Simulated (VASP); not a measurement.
# Ca3Mg (P1) in VASP: single point with LDA

Aim: the single point of Ca3Mg with LDA.

Program: VASP 6.6.1. These are calculated values, not measurements. Logs are shortened: lines on timing, memory, paths and dates and some standing lists are left out, and cuts for length are marked.

## 1. The cell of the first run

The typed cell holds 8 atoms: a = 11.538 Å, b = 5.769 Å, c = 5.769 Å, α = 60.00°, β = 60.00°, γ = 60.00°.

## 2. Single point, LDA

INCAR reads:

```
ALGO = Normal
EDIFF = 1E-6
ENCUT = 620
GGA_COMPAT = False
ISIF = 2
ISMEAR = -1
LASPH = True
LCHARG = False
LREAL = False
LWAVE = False
NBANDS = 50
NELM = 120
PREC = Accurate
SIGMA = 0.1
```

KPOINTS reads:

```
k-points
0
Gamma
  1 2 2
```

POSCAR reads:

```
Ca3Mg
1.0
    0.0000000000      8.1588480000      8.1588480000
    4.0794240000      0.0000000000      4.0794240000
    4.0794240000      4.0794240000      0.0000000000
Ca Mg
6 2
Direct
    0.2508685050      0.4873864546      0.5022164894
    0.1225915718      0.2571181618      0.2460036025
    0.3747871636      0.7451624298      0.7515559795
    0.7457367143      0.5021710173      0.5018447457
    0.6288935644      0.2521363310      0.2448992799
    0.8767637294      0.7526819963      0.7475660780
    0.0012324657     -0.0049135613     -0.0052307630
    0.4930128616      0.0010043085      0.0138139600
```

Potentials or basis: VASP PAW LDA potentials, release 64 (Ca_sv, Mg_sv).

On the command line:

```
$ cat potpaw_LDA.64/Ca_sv/POTCAR potpaw_LDA.64/Mg_sv/POTCAR > POTCAR
$ mpirun -np 1 vasp_std > vasp.out
```

OUTCAR:

```text
EDIFF = 1E-6
   ENCUT = 620
   ISIF = 2
   ISMEAR = -1
   LASPH = True
   LREAL = False
   NELM = 120
   PREC = Accurate

 ion  position               nearest neighbor table
   1  0.251  0.487  0.502-
   2  0.123  0.257  0.246-
   3  0.375  0.745  0.752-
   4  0.746  0.502  0.502-
   5  0.629  0.252  0.245-
   6  0.877  0.753  0.748-
   7  0.001  0.995  0.995-
   8  0.493  0.001  0.014-

  LATTYP: Found a trigonal (rhomboedric) cell.
 ALAT       =     9.9925072445
 COS(alpha) =     0.8333333333

  Lattice vectors:

 A1 = (   4.0794240000,  -4.0794240000,  -8.1588480000)
 A2 = (   8.1588480000,  -4.0794240000,  -4.0794240000)
 A3 = (   4.0794240000,  -8.1588480000,  -4.0794240000)

Analysis of symmetry for initial positions (statically):
=====================================================================
 Subroutine PRICEL returns:
 Original cell was already a primitive cell.

 Routine SETGRP: Setting up the symmetry group for a
 trigonal (rhombohedral) supercell.

 Subroutine GETGRP returns: Found  1 space group operations
 (whereof  1 operations were pure point group operations)
 out of a pool of 12 trial point group operations.

The static configuration has the point symmetry C_1 .

Analysis of symmetry for dynamics (positions and initial velocities):
=====================================================================
 Subroutine PRICEL returns:
 Original cell was already a primitive cell.

 Routine SETGRP: Setting up the symmetry group for a
 trigonal (rhombohedral) supercell.

 Subroutine GETGRP returns: Found  1 space group operations
 (whereof  1 operations were pure point group operations)
 out of a pool of 12 trial point group operations.

The dynamic configuration has the point symmetry C_1 .

 Subroutine INISYM returns: Found  1 space group operations
 (whereof  1 operations are pure point group operations),
 and found     1 'primitive' translations

----------------------------------------------------------------------------------------

                                     Primitive cell

  volume of cell :     271.5542

  direct lattice vectors                    reciprocal lattice vectors
     0.000000000  8.158848000  8.158848000    -0.061283162  0.061283162  0.061283162
     4.079424000  0.000000000  4.079424000     0.122566323 -0.122566323  0.122566323
     4.079424000  4.079424000  0.000000000     0.122566323  0.122566323 -0.122566323

  length of vectors
    11.538353495  5.769176747  5.769176747     0.106145549  0.212291099  0.212291099

  position of ions in fractional coordinates (direct lattice)
     0.250868505  0.487386455  0.502216489
     0.122591572  0.257118162  0.246003602
     0.374787164  0.745162430  0.751555979
     0.745736714  0.502171017  0.501844746
     0.628893564  0.252136331  0.244899280
     0.876763729  0.752681996  0.747566078
     0.001232466  0.995086439  0.994769237
     0.493012862  0.001004309  0.013813960

  ion indices of the primitive-cell ions
   primitive index   ion index
                 1           1
                 2           2
                 3           3
                 4           4
                 5           5
                 6           6
                 7           7
                 8           8

----------------------------------------------------------------------------------------

 KPOINTS: k-points

Automatic generation of k-mesh.
 Grid dimensions read from file:
 generate k-points for:    1    2    2

 Generating k-lattice:

  Cartesian coordinates                     Fractional coordinates (reciprocal lattice)
    -0.061283162  0.061283162  0.061283162     1.000000000  0.000000000  0.000000000
     0.061283162 -0.061283162  0.061283162     0.000000000  0.500000000  0.000000000
     0.061283162  0.061283162 -0.061283162     0.000000000  0.000000000  0.500000000

  Length of vectors
     0.106145549  0.106145549  0.106145549

  Shift w.r.t. Gamma in fractional coordinates (k-lattice)
     0.000000000  0.000000000  0.000000000

 -----------------------------------------------------------------------------
|                                                                             |
|           W    W    AA    RRRRR   N    N  II  N    N   GGGG   !!!           |
|           W    W   A  A   R    R  NN   N  II  NN   N  G    G  !!!           |
|           W    W  A    A  R    R  N N  N  II  N N  N  G       !!!           |
|           W WW W  AAAAAA  RRRRR   N  N N  II  N  N N  G  GGG   !            |
|           WW  WW  A    A  R   R   N   NN  II  N   NN  G    G                |
|           W    W  A    A  R    R  N    N  II  N    N   GGGG   !!!           |
|                                                                             |
|     Your reciprocal lattice and k-lattice belong to different lattice       |
|     classes:                                                                |
|                                                                             |
|        The reciprocal lattice is rhombohedral (trigonal),                   |
|        whereas your k-lattice is body-centered cubic.                       |
|                                                                             |
|     Results are often still useful ...                                      |
|                                                                             |
 -----------------------------------------------------------------------------

 Subroutine IBZKPT returns following result:
 ===========================================

 Found      4 irreducible k-points:

 Following reciprocal coordinates:
            Coordinates               Weight
  0.000000  0.000000  0.000000      1.000000
  0.000000  0.500000  0.000000      1.000000
  0.000000  0.000000  0.500000      1.000000
  0.000000  0.500000  0.500000      1.000000
   k-points           NKPTS =      4   k-points in BZ     NKDIM =      4   number of bands    NBANDS=     50
   number of dos      NEDOS =    301   number of ions     NIONS =      8
   total plane-waves  NPLWV = 221184
   dimension x,y,z NGX =    96 NGY =   48 NGZ =   48
   dimension x,y,z NGXF=   192 NGYF=   96 NGZF=   96
   ions per type =               6   2
   NGX,Y,Z   is equivalent  to a cutoff of  13.83, 13.83, 13.83 a.u.
   NGXF,Y,Z  is equivalent  to a cutoff of  27.66, 27.66, 27.66 a.u.
 SYSTEM =  unknown system
   PREC   = accura    normal or accurate (medium, high low for compatibility)
   ISTART =      0    job   : 0-new  1-cont  2-samecut
   ICHARG =      2    charge: 1-file 2-atom 10-const
   ISPIN  =      1    spin polarized calculation?
   LNONCOLLINEAR =      F non collinear calculations
   LSORBIT =      F    spin-orbit coupling
   LASPH  =      T    aspherical Exc in radial PAW
   ENCUT  =  620.0 eV  45.57 Ry    6.75 a.u.  23.43 11.71 11.71*2*pi/ulx,y,z
   NELM   =    120;   NELMIN=  2; NELMDL= -5     # of ELM steps
   EDIFF  = 0.1E-05   stopping-criterion for ELM
   LREAL  =      F    real-space projection
   EDIFFG = 0.1E-04   stopping-criterion for IOM
   NSW    =      0    number of steps for IOM
   IBRION =     -1    ionic relax: 0-MD 1-quasi-New 2-CG
   NFREE  =      0    steps in history (QN), initial steepest desc. (CG)
   ISIF   =      2    stress and relaxation
   ISYM   =      2    0-nonsym 1-usesym 2-fastsym
   POTIM  = 0.5000    time-step for ionic-motion
   TEBEG  =    0.0;   TEEND  =   0.0 temperature during run
   PSTRESS=    0.0 pullay stress
   NELECT =      80.0000    total number of electrons
   NUPDOWN=      -1.0000    fix difference up-down
   EMIN   =  10.00;   EMAX   =-10.00  energy-range for DOS
   EFERMI =   0.00;   METHOD = LEGACY
   ISMEAR =    -1;   SIGMA  =   0.10  broadening in eV -4-tet -1-fermi 0-gaus
   EFERMI_NEDOS =   21; number of points for ismear=-14 and -15
   IALGO  =     38    algorithm
   IMIX   =      4    mixing-type and parameters
     AMIX     =   0.40;   BMIX     =  1.00
     AMIX_MAG =   1.60;   BMIX_MAG =  1.00
  volume/ion in A,a.u.               =      33.94       229.07
  Fermi-wavevector in a.u.,A,eV,Ry     =   1.089313  2.058503 16.144709  1.186603
  Thomas-Fermi vector in A             =   2.225513
   LORBIT       =      0    0 simple, 1 ext, 2 COOP (PROOUT), +10 PAW based schemes
   GGA     = CA    functional components
   LHFCALC =     F    Hartree Fock is set to
   AEXX    =    0.0000 exact exchange contribution
   IVDW    =     0    specifies the selected vdW correction
   LEPSILON=     F    determine dielectric tensor
   LRPA    =     F    only Hartree local field effects (RPA)
 non-spin polarized calculation
  energy-cutoff  :      620.00
  volume of cell :      271.55
 maximum number of plane-waves:      9566
 NGX is ok and might be reduce to    96
   NGX = 47   NGY = 23   NGZ = 23

 number of electron      80.0000007 magnetization

 Free energy of the ion-electron system (eV)
  ---------------------------------------------------
  ext. energy  EPLUGINS =         0.00000000
  ---------------------------------------------------
  free energy    TOTEN  =       -16.12333566 eV

  energy without entropy =      -15.59880921  energy(sigma->0) =      -15.86107244

 E-fermi :   2.1566     XC(G=0):  -8.4487

 val. band max:        2.1376346674   @ k =   0.0000   0.5000   0.0000
 cond. band min:       2.1982302311   @ k =   0.0000   0.0000   0.0000
 fundamental gap:      0.0605955637
 Fermi energy:         2.1566305249

 k-point     1 :       0.0000    0.0000    0.0000
  band No.  band energies     occupation
      1     -72.9110      2.00000
      2     -72.8957      2.00000
      3     -40.4062      2.00000
      4     -40.4049      2.00000
      5     -40.4044      2.00000
      6     -40.3911      2.00000
[... 42 lines left out ...]
     49       3.4399      0.00001
     50       3.4686      0.00000

 k-point     2 :       0.0000    0.5000    0.0000
  band No.  band energies     occupation
      1     -72.9110      2.00000
      2     -72.8957      2.00000
      3     -40.4063      2.00000
      4     -40.4050      2.00000
      5     -40.4045      2.00000
      6     -40.3911      2.00000
[... 42 lines left out ...]
     49       3.7434      0.00000
     50       3.7534      0.00000

 k-point     3 :       0.0000    0.0000    0.5000
  band No.  band energies     occupation
      1     -72.9110      2.00000
      2     -72.8957      2.00000
      3     -40.4063      2.00000
      4     -40.4050      2.00000
      5     -40.4045      2.00000
      6     -40.3912      2.00000
[... 42 lines left out ...]
     49       3.6710      0.00000
     50       3.7770      0.00000

 k-point     4 :       0.0000    0.5000    0.5000
  band No.  band energies     occupation
      1     -72.9110      2.00000
      2     -72.8957      2.00000
      3     -40.4063      2.00000
      4     -40.4050      2.00000
      5     -40.4045      2.00000
      6     -40.3912      2.00000
[... 42 lines left out ...]
     49       3.6659      0.00000
     50       3.7505      0.00000

------------------------ aborting loop because EDIFF is reached ----------------------------------------

  FORCE on cell =-STRESS in cart. coord.  units (eV):
  Direction    XX          YY          ZZ          XY          YZ          ZX
  --------------------------------------------------------------------------------------
  -------------------------------------------------------------------------------------
  Total       -2.2593598     -2.2491725     -2.2712228      0.0640737      0.0065659     -0.0489065
  in kB      -13.3302852    -13.2701799    -13.4002772      0.3780364      0.0387391     -0.2885500
  external PRESSURE =     -13.3335807 kB  Pullay stress =       0.0000000 kB

 VOLUME and BASIS-vectors are now :
 -----------------------------------------------------------------------------
  energy-cutoff  :      620.00
  volume of cell :      271.55
      direct lattice vectors                 reciprocal lattice vectors
     0.000000000  8.158848000  8.158848000    -0.061283162  0.061283162  0.061283162
     4.079424000  0.000000000  4.079424000     0.122566323 -0.122566323  0.122566323
     4.079424000  4.079424000  0.000000000     0.122566323  0.122566323 -0.122566323

 POSITION                                       TOTAL-FORCE (eV/Angst)
 -----------------------------------------------------------------------------------
      4.03701      4.09555      4.03505         0.044917     -0.022095      0.143299
      2.05245      2.00376      2.04910        -0.052392      0.041238     -0.135168
      6.10575      6.12375      6.09767         0.029376     -0.008551     -0.056883
      4.09581      8.13159      8.13292        -0.002982      0.033712      0.112094
      2.02762      6.13010      6.15962         0.025455     -0.013595     -0.111523
      6.12015     10.20302     10.22389        -0.024116     -0.039167     -0.079924
      8.11746      4.06814      4.06944         0.064227      0.003203      0.048247
      0.06045      4.07877      4.02651        -0.084484      0.005255      0.079858
 -----------------------------------------------------------------------------------
    total drift:                                0.001605      0.001884      0.001805

  FREE ENERGIE OF THE ION-ELECTRON SYSTEM (eV)
  ---------------------------------------------------
  free  energy   TOTEN  =       -16.1233356649 eV

  energy  without entropy=      -15.5988092146  energy(sigma->0) =      -15.86107244
```

It took 72 s on 1 thread of Intel Xeon Platinum 8488C (Sapphire Rapids), shared host; peak memory 0.39 GiB.

Results:

| Item | Value |
| --- | --- |
| Free energy | -16.1233 eV |
| Pressure | -1.3 GPa |
| Largest force | 0.152 eV/Å |
| Band gap on the k mesh | zero (bands 40 and 41 overlap by 0.07 eV) |

Forces on the atoms (eV/Å):
```
Ca   0.045 -0.022  0.143
Ca  -0.052  0.041 -0.135
Ca   0.029 -0.009 -0.057
Ca  -0.003  0.034  0.112
Ca   0.025 -0.014 -0.112
Ca  -0.024 -0.039 -0.080
Mg   0.064  0.003  0.048
Mg  -0.084  0.005  0.080
```

Levels at points of the mesh, in eV from the Fermi level:
| k point | band 39 | band 40 | band 41 | band 42 | band 43 | band 44 | band 45 | band 46 |
| --- | --- | --- | --- | --- | --- | --- | --- | --- |
| (0.00, 0.00, 0.00) | 0.05 | 0.05 | 0.32 | 0.33 | 0.85 | 0.87 | 0.92 | 1.01 |
| (0.00, 0.50, 0.00) | -0.14 | -0.14 | -0.02 | -0.02 | 0.86 | 0.87 | 0.94 | 1.26 |
| (0.00, 0.00, 0.50) | -0.14 | -0.14 | -0.02 | -0.02 | 0.85 | 0.86 | 0.91 | 1.28 |
| (0.00, 0.50, 0.50) | -0.14 | -0.14 | -0.02 | -0.02 | 0.85 | 0.86 | 0.91 | 1.27 |

Caveat: the k points lie up to 0.67 Å⁻¹ apart.

The gap in the log of VASP goes by the Fermi energy; the results here count the filled bands.